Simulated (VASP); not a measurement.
Set up this calculation in VASP 6.6.1, as the native input.

```
Task                   : single point
Functional             : PBE
Potentials or basis    : VASP PAW PBE potentials, release 64 (Ti_sv)
Cutoff                 : 520 eV
k mesh                 : 12 × 12 × 14
Occupations            : gaussian, width 0.15 eV
Spin                   : no spin polarisation
Dipole correction      : no
Further INCAR settings : ALGO = Fast; EDIFF = 1e-06; NBANDS = 25
```

The structure of Ti lies in POSCAR:

```
Ti
1.0
    4.2586000000      0.0000000000      0.0000000000
   -2.1293000000      3.6880557846      0.0000000000
    0.0000000000      0.0000000000      2.8317615649
Ti
3
Direct
    0.0000000000      0.0000000000      0.0000000000
    0.3333333333      0.6666666667      0.5000000000
    0.6666666667      0.3333333333      0.5000000000
```

This isn't the form of Ti at room conditions, which is hcp.

The input as run:

INCAR

```
ALGO     = Fast           # electronic algorithm
EDIFF    = 1E-6           # SCF threshold, eV
ENCUT    = 520            # plane-wave cutoff, eV
GGA      = PE             # functional
ISIF     = 2              # what is computed and relaxed
ISMEAR   = 0              # smearing method
LASPH    = True           # aspherical terms in the spheres
LCHARG   = False          # write CHGCAR
LREAL    = False          # projectors in reciprocal space
LWAVE    = False          # write WAVECAR
NBANDS   = 25             # bands
NELM     = 100            # most SCF steps
PREC     = Accurate       # precision mode
SIGMA    = 0.15           # smearing width, eV
```

KPOINTS

```
k-points
0
Gamma
  12 12 14
```

Potentials or basis: VASP PAW PBE potentials, release 64 (Ti_sv).

Run with:

```sh
$ cat potpaw_PBE.64/Ti_sv/POTCAR > POTCAR
$ mpirun -np 1 vasp_std > vasp.out
```

It gave:

```yaml
Pressure: 19.1 GPa
Band_gap_on_the_k_mesh: zero (bands 18 and 19 overlap by 0.71 eV)
```

Caveat: the stress differs along the axes, from 9 to 24 GPa.

It took 10 min on 1 thread of AMD EPYC 7R43 64-Core Processor (Zen 3), with other jobs on the host, peak memory 0.21 GiB.
